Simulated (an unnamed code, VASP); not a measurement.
**Two plane-wave programs on Si4O7**

```xyz
11
Lattice="0.0000 4.2358 -2.6899 0.0000 -4.2358 -2.6899 -4.2358 0.0000 2.6899" Properties=species:S:1:pos:R:3 pbc="T T T"
Si   -2.1179   -2.1179   -1.3450
Si   -2.1179    2.1179   -1.3450
Si   -4.2358    0.0000    2.6899
Si   -4.2358    0.0000    0.0000
O    -1.3003    2.9355   -2.6899
O    -3.4182   -0.8176   -1.3450
O    -3.4182   -0.8176    1.3450
O    -2.9355   -2.9355    0.0000
O    -2.4659    1.2395    0.0000
O    -0.8176    0.8176   -4.0349
O    -0.8176    0.8176   -1.3450
```

Change from the starting cell: O vacancy; atom 9 moved 0.125 of the way to it and -0.375 Å across, host rigid.

Alike in both runs: task single point; functional PBE; k mesh 6 × 6 × 6; occupations gaussian, width 0.05 eV; no spin polarisation.

|  | VASP | unnamed code |
| --- | --- | --- |
| version | VASP 6.6.1 | unnamed code |
| potentials or method | VASP PAW PBE potentials, release 64 (Si, O) | scalar-relativistic, plane waves, PAW |
| plane-wave cutoff (eV) | 520 | 420 |
| valence electrons in the cell | 58 | 58 |

|  | VASP | unnamed code | unnamed code less VASP |
| --- | --- | --- | --- |
| gap on the k mesh at the Fermi level (eV) | 1.52 | 1.53 | +0.008 |
| least direct gap on the mesh (eV) | 1.90 | 1.91 | +0.012 |
| pressure (GPa) | 5.3 | 5.0 | -0.25 |
| traceless stress, the component that is largest in VASP (GPa) | 2.97 | 2.44 | -0.532 |
| rms of the force components (eV/Å) | 1.595 | 1.587 | -0.0080 |

Atom by atom the forces differ by 0.017 eV/Å (rms over components). The functional is the same, so the differences come from potentials, cutoffs and numerics.

How long it took:

- unnamed code: 11 s of wall time on 4 threads of an Arm Neoverse V1, started by `dft run input.yaml --threads 4 --pin off --max-ram 8192MiB --backend cpu --events-out ev --progress --plain --runs-dir out`.

Each time is that of a single run on a shared host, so it is rough. A run may also have computed things that aren't shown. The unnamed code was a development build. These times show the scale of the cost.
